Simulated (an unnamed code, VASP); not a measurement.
# One calculation of ZnS, two programs

```xyz
4
Lattice="3.8110 0.0000 0.0000 -1.9055 3.3004 0.0000 0.0000 0.0000 6.2340" Properties=species:S:1:pos:R:3 pbc="T T T"
Zn    0.1591    2.3594   -0.4500
Zn    1.9055    1.1001    3.1170
S     0.0000    2.2003    2.4001
S     1.9055    1.1001    5.5171
```

Alike in both runs: task single point; functional r2SCAN; k mesh 6 × 6 × 4; occupations gaussian, width 0.05 eV; no spin polarisation.

```csv
,VASP,unnamed code
version,VASP 6.6.1,unnamed code
potentials or method,"VASP PAW PBE potentials, release 64 (Zn, S)","scalar-relativistic, plane waves, PAW"
plane-wave cutoff (eV),520,500
valence electrons in the cell,36,36
```

|  | VASP | unnamed code | unnamed code less VASP |
| --- | --- | --- | --- |
| gap on the k mesh at the Fermi level (eV) | 2.31 | 2.31 | -0.001 |
| least direct gap on the mesh (eV) | 2.31 | 2.31 | -0.001 |
| pressure (GPa) | 4.0 | 3.9 | -0.09 |
| traceless stress, the component that is largest in VASP (GPa) | 6.55 | 6.41 | -0.135 |
| rms of the force components (eV/Å) | 1.037 | 1.025 | -0.0119 |

VASP's potentials were made for PBE, not for r2SCAN. Atom by atom the forces differ by 0.013 eV/Å (rms over components).

Time and hardware:

|  | VASP | unnamed code |
| --- | --- | --- |
| wall time | not given | 13 s |
| run on | 1 core | 1 thread |
| processor | Intel Xeon 6975P-C (Granite Rapids) | Intel Xeon 6975P-C (Granite Rapids) |
| launch command | `mpirun -np 1 vasp_std > vasp.out` | `dft run input.yaml --threads 1 --pin off --max-ram 2560MiB --backend cpu --events-out ev --progress --plain --runs-dir out` |

Each time is that of a single run on a host shared with other jobs, which can slow it. A run may also have computed things that aren't shown. The unnamed code was a development build.
